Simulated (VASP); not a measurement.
# MoS2 in VASP: single point with PBEsol

Aim: the single point of MoS2 with PBEsol.

Everything below comes from runs of VASP 6.6.1. Logs are shortened: lines on timing, memory, paths and dates and some standing lists are left out, and cuts for length are marked.

### 1 The cell of the first run

The cell holds a slab with vacuum, 3 atoms: a = 3.141 Å, b = 3.141 Å, c = 25.415 Å, α = 90.00°, β = 90.00°, γ = 120.00°.

### 2 Single point, PBEsol

INCAR

```
ALGO = Normal ; DIPOL = 0.5 0.5 0.643
EDIFF = 1E-6 ; ENCUT = 400
GGA = PS ; GGA_COMPAT = False
IDIPOL = 3 ; ISIF = 2
ISMEAR = 0 ; LASPH = True
LCHARG = False ; LDIPOL = True
LREAL = False ; LWAVE = False
NBANDS = 20 ; NELM = 120
NELMDL = -8 ; PREC = Accurate
SIGMA = 0.04
```

KPOINTS

```
k-points
0
Gamma
  12 12 1
```

POSCAR

```
MoS2
1.0
    3.1405516457      0.0000000000      0.0000000000
   -1.5702758228      2.7197975071      0.0000000000
    0.0000000000      0.0000000000     25.4148492193
S Mo
2 1
Direct
    0.3333333333      0.6666666667      0.5808462692
    0.3333333333      0.6666666667      0.7049649684
    1.0000000000      0.0000000000      0.6437410378
```

Potentials or basis: VASP PAW PBE potentials, release 64 (S, Mo_sv).

Run with:

```console
> cat potpaw_PBE.64/S/POTCAR potpaw_PBE.64/Mo_sv/POTCAR > POTCAR
> mpirun -np 1 vasp_std > vasp.out
```

OUTCAR:

```text
EDIFF = 1E-6
   ENCUT = 400
   GGA = PS
   ISIF = 2
   ISMEAR = 0
   LASPH = True
   LREAL = False
   NELM = 120
   NELMDL = -8
   PREC = Accurate

 ion  position               nearest neighbor table
   1  0.333  0.667  0.581-   3 2.42   3 2.42   3 2.42
   2  0.333  0.667  0.705-   3 2.39   3 2.39   3 2.39
   3  0.000  0.000  0.644-   2 2.39   2 2.39   2 2.39   1 2.42   1 2.42   1 2.42

  LATTYP: Found a hexagonal cell.
 ALAT       =     3.1405516457
 C/A-ratio  =     8.0924793114

  Lattice vectors:

 A1 = (   3.1405516457,   0.0000000000,   0.0000000000)
 A2 = (  -1.5702758228,   2.7197975071,   0.0000000000)
 A3 = (   0.0000000000,   0.0000000000,  25.4148492193)

Analysis of symmetry for initial positions (statically):
=====================================================================
 Subroutine PRICEL returns:
 Original cell was already a primitive cell.

 Routine SETGRP: Setting up the symmetry group for a
 hexagonal supercell.

 Subroutine GETGRP returns: Found  6 space group operations
 (whereof  6 operations were pure point group operations)
 out of a pool of 24 trial point group operations.

The static configuration has the point symmetry C_3v.

Analysis of symmetry for dynamics (positions and initial velocities):
=====================================================================
 Subroutine PRICEL returns:
 Original cell was already a primitive cell.

 Routine SETGRP: Setting up the symmetry group for a
 hexagonal supercell.

 Subroutine GETGRP returns: Found  6 space group operations
 (whereof  6 operations were pure point group operations)
 out of a pool of 24 trial point group operations.

The dynamic configuration has the point symmetry C_3v.

 Subroutine INISYM returns: Found  6 space group operations
 (whereof  6 operations are pure point group operations),
 and found     1 'primitive' translations

----------------------------------------------------------------------------------------

                                     Primitive cell

  volume of cell :     217.0851

  direct lattice vectors                    reciprocal lattice vectors
     3.140551646  0.000000000  0.000000000     0.318415397  0.183837215  0.000000000
    -1.570275823  2.719797507  0.000000000     0.000000000  0.367674431  0.000000000
     0.000000000  0.000000000 25.414849219     0.000000000  0.000000000  0.039347076

  length of vectors
     3.140551646  3.140551646 25.414849219     0.367674431  0.367674431  0.039347076

  position of ions in fractional coordinates (direct lattice)
     0.333333333  0.666666667  0.580846269
     0.333333333  0.666666667  0.704964968
     0.000000000  0.000000000  0.643741038

  ion indices of the primitive-cell ions
   primitive index   ion index
                 1           1
                 2           2
                 3           3

----------------------------------------------------------------------------------------

 KPOINTS: k-points

Automatic generation of k-mesh.
 Grid dimensions read from file:
 generate k-points for:   12   12    1

 Generating k-lattice:

  Cartesian coordinates                     Fractional coordinates (reciprocal lattice)
     0.026534616  0.015319768  0.000000000     0.083333333  0.000000000  0.000000000
     0.000000000  0.030639536  0.000000000     0.000000000  0.083333333  0.000000000
     0.000000000  0.000000000  0.039347076     0.000000000  0.000000000  1.000000000

  Length of vectors
     0.030639536  0.030639536  0.039347076

  Shift w.r.t. Gamma in fractional coordinates (k-lattice)
     0.000000000  0.000000000  0.000000000

 Subroutine IBZKPT returns following result:
 ===========================================

 Found     19 irreducible k-points:

 Following reciprocal coordinates:
            Coordinates               Weight
  0.000000  0.000000  0.000000      1.000000
  0.083333 -0.000000  0.000000      6.000000
  0.166667  0.000000  0.000000      6.000000
  0.250000 -0.000000  0.000000      6.000000
  0.333333 -0.000000  0.000000      6.000000
  0.416667  0.000000  0.000000      6.000000
[... 11 lines left out ...]
  0.333333  0.250000  0.000000     12.000000
  0.333333  0.333333  0.000000      2.000000
   k-points           NKPTS =     19   k-points in BZ     NKDIM =     19   number of bands    NBANDS=     20
   number of dos      NEDOS =    301   number of ions     NIONS =      3
   total plane-waves  NPLWV =  67200
   dimension x,y,z NGX =    20 NGY =   20 NGZ =  168
   dimension x,y,z NGXF=    40 NGYF=   40 NGZF=  336
   ions per type =               2   1
   NGX,Y,Z   is equivalent  to a cutoff of  10.59, 10.59, 10.99 a.u.
   NGXF,Y,Z  is equivalent  to a cutoff of  21.17, 21.17, 21.98 a.u.
 SYSTEM =  unknown system
   PREC   = accura    normal or accurate (medium, high low for compatibility)
   ISTART =      0    job   : 0-new  1-cont  2-samecut
   ICHARG =      2    charge: 1-file 2-atom 10-const
   ISPIN  =      1    spin polarized calculation?
   LNONCOLLINEAR =      F non collinear calculations
   LSORBIT =      F    spin-orbit coupling
   LASPH  =      T    aspherical Exc in radial PAW
   ENCUT  =  400.0 eV  29.40 Ry    5.42 a.u.   5.12  5.12 41.45*2*pi/ulx,y,z
   NELM   =    120;   NELMIN=  2; NELMDL= -8     # of ELM steps
   EDIFF  = 0.1E-05   stopping-criterion for ELM
   LREAL  =      F    real-space projection
   EDIFFG = 0.1E-04   stopping-criterion for IOM
   NSW    =      0    number of steps for IOM
   IBRION =     -1    ionic relax: 0-MD 1-quasi-New 2-CG
   NFREE  =      0    steps in history (QN), initial steepest desc. (CG)
   ISIF   =      2    stress and relaxation
   ISYM   =      2    0-nonsym 1-usesym 2-fastsym
   POTIM  = 0.5000    time-step for ionic-motion
   TEBEG  =    0.0;   TEEND  =   0.0 temperature during run
   PSTRESS=    0.0 pullay stress
   NELECT =      26.0000    total number of electrons
   NUPDOWN=      -1.0000    fix difference up-down
   EMIN   =  10.00;   EMAX   =-10.00  energy-range for DOS
   EFERMI =   0.00;   METHOD = LEGACY
   ISMEAR =     0;   SIGMA  =   0.04  broadening in eV -4-tet -1-fermi 0-gaus
   EFERMI_NEDOS =   21; number of points for ismear=-14 and -15
   IALGO  =     38    algorithm
   IMIX   =      4    mixing-type and parameters
     AMIX     =   0.40;   BMIX     =  1.00
     AMIX_MAG =   1.60;   BMIX_MAG =  1.00
  volume/ion in A,a.u.               =      72.36       488.32
  Fermi-wavevector in a.u.,A,eV,Ry     =   0.806967  1.524947  8.860062  0.651196
  Thomas-Fermi vector in A             =   1.915499
   LORBIT       =      0    0 simple, 1 ext, 2 COOP (PROOUT), +10 PAW based schemes
   GGA     = PS    functional components
   LHFCALC =     F    Hartree Fock is set to
   AEXX    =    0.0000 exact exchange contribution
   IVDW    =     0    specifies the selected vdW correction
   LEPSILON=     F    determine dielectric tensor
   LRPA    =     F    only Hartree local field effects (RPA)
 non-spin polarized calculation
 Gauss-broadening in eV      SIGMA  =   0.04
  energy-cutoff  :      400.00
  volume of cell :      217.09
 maximum number of plane-waves:      3969
   NGX = 11   NGY = 11   NGZ = 83

 dipolmoment           0.000000      0.000000     -0.001098 electrons x Angstroem

 number of electron      26.0000003 magnetization

 dipolmoment           0.000000      0.000000      0.001459 electrons x Angstroem

 Free energy of the ion-electron system (eV)
  ---------------------------------------------------
  ext. energy  EPLUGINS =         0.00000000
  ---------------------------------------------------
  free energy    TOTEN  =       -23.40953794 eV

  energy without entropy =      -23.40953794  energy(sigma->0) =      -23.40953794

 E-fermi :  -2.4572     XC(G=0):  -3.0802

 val. band max:       -2.7822461402   @ k =   0.3333   0.3333   0.0000
 cond. band min:      -0.9389263869   @ k =   0.3333   0.3333   0.0000
 fundamental gap:      1.8433197532
 Fermi energy:        -2.4571695474

 k-point     1 :       0.0000    0.0000    0.0000
  band No.  band energies     occupation
      1     -63.5024      2.00000
      2     -37.7112      2.00000
      3     -37.4436      2.00000
      4     -37.4436      2.00000
      5     -16.9625      2.00000
      6     -15.6661      2.00000
[... 12 lines left out ...]
     19       2.8441      0.00000
     20       3.2504      0.00000

 k-point     2 :       0.0833   -0.0000    0.0000
  band No.  band energies     occupation
      1     -63.4994      2.00000
      2     -37.7054      2.00000
      3     -37.4729      2.00000
      4     -37.4502      2.00000
      5     -16.8534      2.00000
      6     -15.6191      2.00000
[... 12 lines left out ...]
     19       2.9848      0.00000
     20       3.4150      0.00000

 k-point     3 :       0.1667    0.0000    0.0000
  band No.  band energies     occupation
      1     -63.4911      2.00000
      2     -37.6896      2.00000
      3     -37.5530      2.00000
      4     -37.4684      2.00000
      5     -16.5424      2.00000
      6     -15.4854      2.00000
[... 12 lines left out ...]
     19       3.3940      0.00000
     20       3.8419      0.00000

 k-point     4 :       0.2500   -0.0000    0.0000
  band No.  band energies     occupation
      1     -63.4799      2.00000
      2     -37.6682      2.00000
      3     -37.6606      2.00000
      4     -37.4933      2.00000
      5     -16.0797      2.00000
      6     -15.2878      2.00000
[... 314 lines left out ...]
 k-point    18 :       0.3333    0.2500    0.0000
  band No.  band energies     occupation
      1     -63.4531      2.00000
      2     -37.7976      2.00000
      3     -37.6672      2.00000
      4     -37.6163      2.00000
      5     -14.7518      2.00000
      6     -14.6584      2.00000
[... 12 lines left out ...]
     19       5.4618      0.00000
     20       6.5644      0.00000

 k-point    19 :       0.3333    0.3333    0.0000
  band No.  band energies     occupation
      1     -63.4516      2.00000
      2     -37.7649      2.00000
      3     -37.7180      2.00000
      4     -37.6135      2.00000
      5     -14.6827      2.00000
      6     -14.5933      2.00000
[... 12 lines left out ...]
     19       4.7691      0.00000
     20       6.8600      0.00000

------------------------ aborting loop because EDIFF is reached ----------------------------------------

 vacuum level on the upper side and lower side of the slab       (xc-potential included)         0.007        -0.023

  FORCE on cell =-STRESS in cart. coord.  units (eV):
  Direction    XX          YY          ZZ          XY          YZ          ZX
  --------------------------------------------------------------------------------------
  -------------------------------------------------------------------------------------
  Total       -0.4574739     -0.4574739     -1.2160725     -0.0000000     -0.0000000     -0.0000000
  in kB       -3.3763451     -3.3763451     -8.9751148     -0.0000000     -0.0000000     -0.0000000
  external PRESSURE =      -5.2426017 kB  Pullay stress =       0.0000000 kB

 VOLUME and BASIS-vectors are now :
 -----------------------------------------------------------------------------
  energy-cutoff  :      400.00
  volume of cell :      217.09
      direct lattice vectors                 reciprocal lattice vectors
     3.140551646  0.000000000  0.000000000     0.318415397  0.183837215  0.000000000
    -1.570275823  2.719797507  0.000000000     0.000000000  0.367674431  0.000000000
     0.000000000  0.000000000 25.414849219     0.000000000  0.000000000  0.039347076

 POSITION                                       TOTAL-FORCE (eV/Angst)
 -----------------------------------------------------------------------------------
     -0.00000      1.81320     14.76212        -0.000000      0.000000      0.664785
     -0.00000      1.81320     17.91658         0.000000     -0.000000     -0.024945
      0.00000      0.00000     16.36058         0.000000      0.000000     -0.639840
 -----------------------------------------------------------------------------------
    total drift:                               -0.000000      0.000000     -0.001171

  FREE ENERGIE OF THE ION-ELECTRON SYSTEM (eV)
  ---------------------------------------------------
  free  energy   TOTEN  =       -23.4095379406 eV

  energy  without entropy=      -23.4095379406  energy(sigma->0) =      -23.40953794

 vacuum level on the upper side and lower side of the slab         3.130         3.099
```

Run time: 2.8 min. Hardware: 1 thread of Intel Xeon 8259CL, shared host; peak memory 0.26 GiB.

What came out:

| Item | Value |
| --- | --- |
| Free energy | -23.4095 eV |
| Largest force | 0.665 eV/Å |
| Band gap on the k mesh | 1.84 eV |

Forces on the atoms (eV/Å):
```
S    0.000  0.000  0.665
S    0.000  0.000 -0.025
Mo   0.000  0.000 -0.640
```

Caveat: the PAW data sets were made with another functional, which shifts forces and pressure a little.
